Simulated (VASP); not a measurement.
# Zn (P6_3/mmc) in VASP: notebook

Zn is run at these levels: PBE; tasks: single point.

Everything below comes from runs of VASP 6.6.1. Logs are shortened: lines on timing, memory, paths and dates and some standing lists are left out, and cuts for length are marked.

## (1) The cell of the first run

The structure is hexagonal, space group P6_3/mmc (No. 194). The conventional cell has a = 2.505 Å, b = 2.505 Å, c = 4.947 Å, α = 90.00°, β = 90.00°, γ = 120.00°. Within 3.3 Å of Zn (site symmetry -6m2) lie 12 Zn at 2.50 to 2.87 Å.

## (2) Single point, PBE (strain -0.0600 x Voigt [1, 1, 0, 0, 0, 0])

INCAR reads:

```
ALGO = Fast
EDIFF = 1E-6
ENCUT = 520
GGA = PE
ISIF = 2
ISMEAR = 0
LASPH = True
LCHARG = False
LREAL = False
LWAVE = False
NBANDS = 19
NELM = 80
PREC = Accurate
SIGMA = 0.15
```

KPOINTS reads:

```
k-points
0
Gamma
  24 24 10
```

POSCAR reads:

```
Zn
1.0
    2.5049101700      0.0000000000      0.0000000000
   -1.2524550850      2.1693158414      0.0000000000
    0.0000000000      0.0000000000      4.9467000000
Zn
2
Direct
    0.3333333333      0.6666666667      0.2500000000
    0.6666666667      0.3333333333      0.7500000000
```

Potentials or basis: VASP PAW PBE potentials, release 64 (Zn).

On the command line:

```bash
> cat potpaw_PBE.64/Zn/POTCAR > POTCAR
> mpirun -np 1 vasp_std > vasp.out
```

OUTCAR:

```text
EDIFF = 1E-6
   ENCUT = 520
   GGA = PE
   ISIF = 2
   ISMEAR = 0
   LASPH = True
   LREAL = False
   NELM = 80
   PREC = Accurate

 ion  position               nearest neighbor table
   1  0.333  0.667  0.250-   2 2.87   2 2.87   2 2.87   2 2.87   2 2.87   2 2.87
   2  0.667  0.333  0.750-   1 2.87   1 2.87   1 2.87   1 2.87   1 2.87   1 2.87

  LATTYP: Found a hexagonal cell.
 ALAT       =     2.5049101700
 C/A-ratio  =     1.9748013559

  Lattice vectors:

 A1 = (   2.5049101700,   0.0000000000,   0.0000000000)
 A2 = (  -1.2524550850,   2.1693158414,   0.0000000000)
 A3 = (   0.0000000000,   0.0000000000,   4.9467000000)

Analysis of symmetry for initial positions (statically):
=====================================================================
 Subroutine PRICEL returns:
 Original cell was already a primitive cell.

 Routine SETGRP: Setting up the symmetry group for a
 hexagonal supercell.

 Subroutine GETGRP returns: Found 24 space group operations
 (whereof 12 operations were pure point group operations)
 out of a pool of 24 trial point group operations.

The static configuration has the point symmetry D_3d.
 The point group associated with its full space group is D_6h.

Analysis of symmetry for dynamics (positions and initial velocities):
=====================================================================
 Subroutine PRICEL returns:
 Original cell was already a primitive cell.

 Routine SETGRP: Setting up the symmetry group for a
 hexagonal supercell.

 Subroutine GETGRP returns: Found 24 space group operations
 (whereof 12 operations were pure point group operations)
 out of a pool of 24 trial point group operations.

The dynamic configuration has the point symmetry D_3d.
 The point group associated with its full space group is D_6h.

 Subroutine INISYM returns: Found 24 space group operations
 (whereof 12 operations are pure point group operations),
 and found     1 'primitive' translations

----------------------------------------------------------------------------------------

                                     Primitive cell

  volume of cell :      26.8801

  direct lattice vectors                    reciprocal lattice vectors
     2.504910170  0.000000000  0.000000000     0.399215913  0.230487415  0.000000000
    -1.252455085  2.169315841  0.000000000     0.000000000  0.460974829  0.000000000
     0.000000000  0.000000000  4.946700000     0.000000000  0.000000000  0.202154972

  length of vectors
     2.504910170  2.504910170  4.946700000     0.460974829  0.460974829  0.202154972

[... 75 lines left out ...]
   LNONCOLLINEAR =      F non collinear calculations
   LSORBIT =      F    spin-orbit coupling
   LASPH  =      T    aspherical Exc in radial PAW
   ENCUT  =  520.0 eV  38.22 Ry    6.18 a.u.   4.66  4.66  9.20*2*pi/ulx,y,z
   NELM   =     80;   NELMIN=  2; NELMDL= -5     # of ELM steps
   EDIFF  = 0.1E-05   stopping-criterion for ELM
   LREAL  =      F    real-space projection
   EDIFFG = 0.1E-04   stopping-criterion for IOM
   NSW    =      0    number of steps for IOM
   IBRION =     -1    ionic relax: 0-MD 1-quasi-New 2-CG
   NFREE  =      0    steps in history (QN), initial steepest desc. (CG)
   ISIF   =      2    stress and relaxation
   ISYM   =      2    0-nonsym 1-usesym 2-fastsym
   POTIM  = 0.5000    time-step for ionic-motion
   TEBEG  =    0.0;   TEEND  =   0.0 temperature during run
   PSTRESS=    0.0 pullay stress
   NELECT =      24.0000    total number of electrons
   NUPDOWN=      -1.0000    fix difference up-down
   EMIN   =  10.00;   EMAX   =-10.00  energy-range for DOS
   EFERMI =   0.00;   METHOD = LEGACY
   ISMEAR =     0;   SIGMA  =   0.15  broadening in eV -4-tet -1-fermi 0-gaus
   EFERMI_NEDOS =   21; number of points for ismear=-14 and -15
   IALGO  =     68    algorithm
   IMIX   =      4    mixing-type and parameters
     AMIX     =   0.40;   BMIX     =  1.00
     AMIX_MAG =   1.60;   BMIX_MAG =  1.00
  volume/ion in A,a.u.               =      13.44        90.70
  Fermi-wavevector in a.u.,A,eV,Ry     =   1.576407  2.978978 33.811289  2.485060
  Thomas-Fermi vector in A             =   2.677245
   LORBIT       =      0    0 simple, 1 ext, 2 COOP (PROOUT), +10 PAW based schemes
   GGA     = PE    functional components
   LHFCALC =     F    Hartree Fock is set to
   AEXX    =    0.0000 exact exchange contribution
   IVDW    =     0    specifies the selected vdW correction
   LEPSILON=     F    determine dielectric tensor
   LRPA    =     F    only Hartree local field effects (RPA)
 non-spin polarized calculation
 RMM-DIIS sequential band-by-band and
 Gauss-broadening in eV      SIGMA  =   0.15
  energy-cutoff  :      520.00
  volume of cell :       26.88
 maximum number of plane-waves:       751
 NGX is ok and might be reduce to    20

 number of electron      24.0000010 magnetization

 Free energy of the ion-electron system (eV)
  ---------------------------------------------------
  ext. energy  EPLUGINS =         0.00000000
  ---------------------------------------------------
  free energy    TOTEN  =        -2.04516319 eV

  energy without entropy =       -2.04158889  energy(sigma->0) =       -2.04337604

 E-fermi :   3.8759     XC(G=0): -12.1948

 val. band max:        3.8295334151   @ k =   0.1250   0.0833   0.2000
 cond. band min:       3.9256463510   @ k =   0.3750   0.2500   0.3000
 fundamental gap:      0.0961129360
 Fermi energy:         3.8759445895

 k-point     1 :       0.0000    0.0000    0.0000
  band No.  band energies     occupation
      1      -7.4092      2.00000
      2      -5.3691      2.00000
      3      -4.4190      2.00000
      4      -4.0413      2.00000
      5      -4.0413      2.00000
      6      -3.9943      2.00000
[... 505 lines left out ...]
      6      -3.7611      2.00000
[... 11 lines left out ...]
     18      20.7429      0.00000
     19      21.2904      0.00000

 [... further k-points ...]
[... 5 lines left out ...]
  --------------------------------------------------------------------------------------
  -------------------------------------------------------------------------------------
  Total        3.1968897      3.1968897      1.2860263      0.0000000      0.0000000      0.0000000
  in kB      190.5494571    190.5494571     76.6531347      0.0000000      0.0000000      0.0000000
  external PRESSURE =     152.5840163 kB  Pullay stress =       0.0000000 kB

 VOLUME and BASIS-vectors are now :
 -----------------------------------------------------------------------------
  energy-cutoff  :      520.00
  volume of cell :       26.88
      direct lattice vectors                 reciprocal lattice vectors
     2.504910170  0.000000000  0.000000000     0.399215913  0.230487415  0.000000000
    -1.252455085  2.169315841  0.000000000     0.000000000  0.460974829  0.000000000
     0.000000000  0.000000000  4.946700000     0.000000000  0.000000000  0.202154972

 POSITION                                       TOTAL-FORCE (eV/Angst)
 -----------------------------------------------------------------------------------
     -0.00000      1.44621      1.23667        -0.000000      0.000000      0.000000
      1.25246      0.72311      3.71002         0.000000      0.000000      0.000000
 -----------------------------------------------------------------------------------
    total drift:                               -0.000000      0.000000      0.000000

  FREE ENERGIE OF THE ION-ELECTRON SYSTEM (eV)
  ---------------------------------------------------
  free  energy   TOTEN  =        -2.0451631852 eV

  energy  without entropy=       -2.0415888850  energy(sigma->0) =       -2.04337604
```

OSZICAR:

```text
N       E                     dE             d eps       ncg     rms          rms(c)
DAV:   1     0.112597151703E+03    0.11260E+03   -0.12400E+04 14564   0.207E+03
DAV:   2     0.282246220204E+01   -0.10977E+03   -0.10589E+03 13990   0.299E+02
DAV:   3    -0.230279840004E+01   -0.51253E+01   -0.51043E+01 15409   0.704E+01
DAV:   4    -0.233115696859E+01   -0.28359E-01   -0.28352E-01 15178   0.535E+00
DAV:   5    -0.233118943328E+01   -0.32465E-04   -0.32465E-04 15153   0.165E-01    0.544E+00
RMM:   6    -0.206715735189E+01    0.26403E+00   -0.87362E-01 16257   0.113E+01    0.382E+00
RMM:   7    -0.205303725863E+01    0.14120E-01   -0.28402E-02 16629   0.235E+00    0.185E+00
RMM:   8    -0.204521391021E+01    0.78233E-02   -0.69350E-03 16179   0.748E-01    0.120E-01
RMM:   9    -0.204519872992E+01    0.15180E-04   -0.14684E-03 17111   0.538E-01    0.958E-02
RMM:  10    -0.204516090565E+01    0.37824E-04   -0.19380E-04 16898   0.144E-01    0.527E-03
RMM:  11    -0.204516325059E+01   -0.23449E-05   -0.17165E-05 16521   0.428E-02    0.696E-03
RMM:  12    -0.204516398444E+01   -0.73384E-06   -0.11348E-05 16754   0.410E-02    0.139E-02
RMM:  13    -0.204516318516E+01    0.79928E-06   -0.34972E-06 11591   0.239E-02
   1 F= -.20451632E+01 E0= -.20433760E+01  d E =-.357430E-02
```

stdout:

```text
POSCAR found type information on POSCAR Zn
 POSCAR found :  1 types and       2 ions
 scaLAPACK will be used
 LDA part: xc-table for (Slater+PW92), standard interpolation
 POSCAR, INCAR and KPOINTS ok, starting setup
 FFT: planning ... GRIDC
 FFT: planning ... GRID_SOFT
 FFT: planning ... GRID
 WAVECAR not read
 entering main loop
WARNING in EDDRMM: call to ZHEGV failed, returncode =   8  4     16
WARNING in EDDRMM: call to ZHEGV failed, returncode =   6  3     18
WARNING in EDDRMM: call to ZHEGV failed, returncode =   6  3     19
WARNING in EDDRMM: call to ZHEGV failed, returncode =   6  3     16
```

Run time: 4.5 min. Hardware: 1 thread of Intel Xeon 8259CL, shared host; peak memory 0.26 GiB.

Results:

| Item | Value |
| --- | --- |
| Free energy | -2.0452 eV |
| Pressure | 15.3 GPa |
| Band gap on the k mesh | zero (bands 12 and 13 overlap by 5.42 eV) |

Caveat: the cell differs from its parent crystal (strain -0.0600 x Voigt [1, 1, 0, 0, 0, 0]); the stress differs along the axes, from 8 to 19 GPa.

## (3) Single point, PBE (strain -0.0450 x Voigt [1, 1, 0, 0, 0, 0])

INCAR reads:

```
PREC = Accurate
ENCUT = 520
EDIFF = 1E-7
ISMEAR = 0
SIGMA = 0.15
LREAL = False
LASPH = True
NELM = 100
ALGO = Fast
ISIF = 2
LWAVE = False
LCHARG = False
GGA = PE
NBANDS = 19
```

KPOINTS reads:

```
Automatic mesh
0
Gamma
  24 24 10
```

POSCAR reads:

```
Zn
1.0
    2.5448821408      0.0000000000      0.0000000000
   -1.2724410704      2.2039325836      0.0000000000
    0.0000000000      0.0000000000      4.9467000000
Zn
2
Direct
    0.3333333333      0.6666666667      0.2500000000
    0.6666666667      0.3333333333      0.7500000000
```

Potentials or basis: VASP PAW PBE potentials, release 64 (Zn).

On the command line:

```bash
> cat potpaw_PBE.64/Zn/POTCAR > POTCAR
> mpirun -np 1 vasp_std > vasp.out
```

OUTCAR:

```text
PREC = Accurate
   ENCUT = 520
   EDIFF = 1E-7
   ISMEAR = 0
   LREAL = False
   LASPH = True
   NELM = 100
   ISIF = 2
   GGA = PE

 ion  position               nearest neighbor table
   1  0.333  0.667  0.250-   2 2.88   2 2.88   2 2.88   2 2.88   2 2.88   2 2.88
   2  0.667  0.333  0.750-   1 2.88   1 2.88   1 2.88   1 2.88   1 2.88   1 2.88

  LATTYP: Found a hexagonal cell.
 ALAT       =     2.5448821408
 C/A-ratio  =     1.9437835335

  Lattice vectors:

 A1 = (   2.5448821408,   0.0000000000,   0.0000000000)
[... 192 lines left out ...]
      3      -4.5145      2.00000
      4      -4.1778      2.00000
      5      -4.1778      2.00000
      6      -4.1299      2.00000
[... 505 lines left out ...]
      6      -3.9391      2.00000
[... 11 lines left out ...]
     18      20.0168      0.00000
     19      20.4317      0.00000

 [... further k-points ...]
[... 5 lines left out ...]
  --------------------------------------------------------------------------------------
  -------------------------------------------------------------------------------------
  Total        2.1789035      2.1789035      1.0030882      0.0000000     -0.0000000      0.0000000
  in kB      125.8250267    125.8250267     57.9252830      0.0000000     -0.0000000      0.0000000
  external PRESSURE =     103.1917788 kB  Pullay stress =       0.0000000 kB

 VOLUME and BASIS-vectors are now :
 -----------------------------------------------------------------------------
  energy-cutoff  :      520.00
  volume of cell :       27.74
      direct lattice vectors                 reciprocal lattice vectors
     2.544882141  0.000000000  0.000000000     0.392945506  0.226867194  0.000000000
    -1.272441070  2.203932584  0.000000000     0.000000000  0.453734387  0.000000000
     0.000000000  0.000000000  4.946700000     0.000000000  0.000000000  0.202154972

 POSITION                                       TOTAL-FORCE (eV/Angst)
 -----------------------------------------------------------------------------------
     -0.00000      1.46929      1.23667         0.000000     -0.000000      0.000000
      1.27244      0.73464      3.71002        -0.000000      0.000000      0.000000
 -----------------------------------------------------------------------------------
    total drift:                                0.000000     -0.000000      0.000000

  FREE ENERGIE OF THE ION-ELECTRON SYSTEM (eV)
  ---------------------------------------------------
  free  energy   TOTEN  =        -2.1300013774 eV

  energy  without entropy=       -2.1267457787  energy(sigma->0) =       -2.12837358
```

stdout:

```text
POSCAR found type information on POSCAR Zn
 POSCAR found :  1 types and       2 ions
 scaLAPACK will be used
 LDA part: xc-table for (Slater+PW92), standard interpolation
 POSCAR, INCAR and KPOINTS ok, starting setup
 FFT: planning ... GRIDC
 FFT: planning ... GRID_SOFT
 FFT: planning ... GRID
 WAVECAR not read
 entering main loop
WARNING in EDDRMM: call to ZHEGV failed, returncode =   6  3     15
WARNING in EDDRMM: call to ZHEGV failed, returncode =   8  4     19
WARNING in EDDRMM: call to ZHEGV failed, returncode =   8  4     18
WARNING in EDDRMM: call to ZHEGV failed, returncode =   6  3     18
WARNING in EDDRMM: call to ZHEGV failed, returncode =   8  4     19
WARNING in EDDRMM: call to ZHEGV failed, returncode =   6  3     18
WARNING in EDDRMM: call to ZHEGV failed, returncode =   6  3     18
WARNING in EDDRMM: call to ZHEGV failed, returncode =   6  3     17
WARNING in EDDRMM: call to ZHEGV failed, returncode =   8  4     16
 num prob  num prob WARNING in EDDRMM: call to ZHEGV failed, returncode =   6  3     17
 num prob  num prob WARNING in EDDRMM: call to ZHEGV failed, returncode =   8  4     16
 num prob  num prob  num prob WARNING in EDDRMM: call to ZHEGV failed, returncode =   8  4     19
 num prob  num prob WARNING in EDDRMM: call to ZHEGV failed, returncode =   8  4     18
 num prob WARNING in EDDRMM: call to ZHEGV failed, returncode =   8  4     19
 num prob WARNING in EDDRMM: call to ZHEGV failed, returncode =   8  4     17
 num prob WARNING in EDDRMM: call to ZHEGV failed, returncode =   8  4     16
 num prob  num prob  num prob WARNING in EDDRMM: call to ZHEGV failed, returncode =   8  4     17
 num prob RMM:  14    -0.213000137744E+01   -0.47321E-08   -0.33129E-08  9811   0.178E-03
```

It took 5.2 min on 1 thread of Intel Xeon 8259CL, shared host; peak memory 0.26 GiB.

What came out:

- Free energy: -2.1300 eV
- Pressure: 10.3 GPa
- Band gap on the k mesh: zero (bands 12 and 13 overlap by 5.14 eV)

Caveat: the cell differs from its parent crystal (strain -0.0450 x Voigt [1, 1, 0, 0, 0, 0]); the stress differs along the axes, from 6 to 13 GPa.

## (4) Single point, PBE (strain -0.0300 x Voigt [1, 1, 0, 0, 0, 0])

INCAR reads:

```
ALGO = Fast
EDIFF = 1E-7
ENCUT = 520
GGA = PE
ISIF = 2
ISMEAR = 0
LASPH = T
LCHARG = T
LELF = T
LREAL = F
LVHAR = T
LWAVE = F
NBANDS = 19
NELM = 80
PREC = Accurate
SIGMA = 0.15
```

KPOINTS reads:

```
k-points
0
Gamma
  24 24 10
```

POSCAR reads:

```
Zn
1.0
    2.5848541116      0.0000000000      0.0000000000
   -1.2924270558      2.2385493257      0.0000000000
    0.0000000000      0.0000000000      4.9467000000
Zn
2
Direct
    0.3333333333      0.6666666667      0.2500000000
    0.6666666667      0.3333333333      0.7500000000
```

On the command line:

```bash
> cat potpaw_PBE.64/Zn/POTCAR > POTCAR
> mpirun -np 1 vasp_std > vasp.out
```

It took 5.8 min on 1 thread of Intel Xeon 8259CL, shared host; peak memory 0.26 GiB.

It converged, with:

* Free energy: -2.1837 eV
* Pressure: 6.2 GPa
* Band gap on the k mesh: zero (bands 12 and 13 overlap by 4.90 eV)

Stress tensor (GPa, compression positive):
```
7.21 0.00 0.00
0.00 7.21 0.00
0.00 0.00 4.17
```

Levels at points of the mesh, in eV from the Fermi level:
```csv
k point,band 9,band 10,band 11,band 12,band 13,band 14,band 15,band 16
"(0.00, 0.00, 0.00)",-7.30,-7.10,-7.10,-3.99,-3.24,13.23,17.14,19.01
"(0.50, 0.00, 0.00)",-6.88,-6.86,-2.83,-1.95,2.70,3.72,4.42,5.91
"(0.00, 0.00, 0.50)",-7.19,-7.19,-7.19,-7.19,4.30,4.30,20.32,20.32
"(0.50, 0.00, 0.50)",-6.87,-6.87,-1.91,-1.91,0.49,0.49,10.25,10.25
```

Caveat: the cell differs from its parent crystal (strain -0.0300 x Voigt [1, 1, 0, 0, 0, 0]); the cell stands under pressure.

[end of part 1 of 2]

The gap in the log of VASP goes by the Fermi energy; the results here count the filled bands.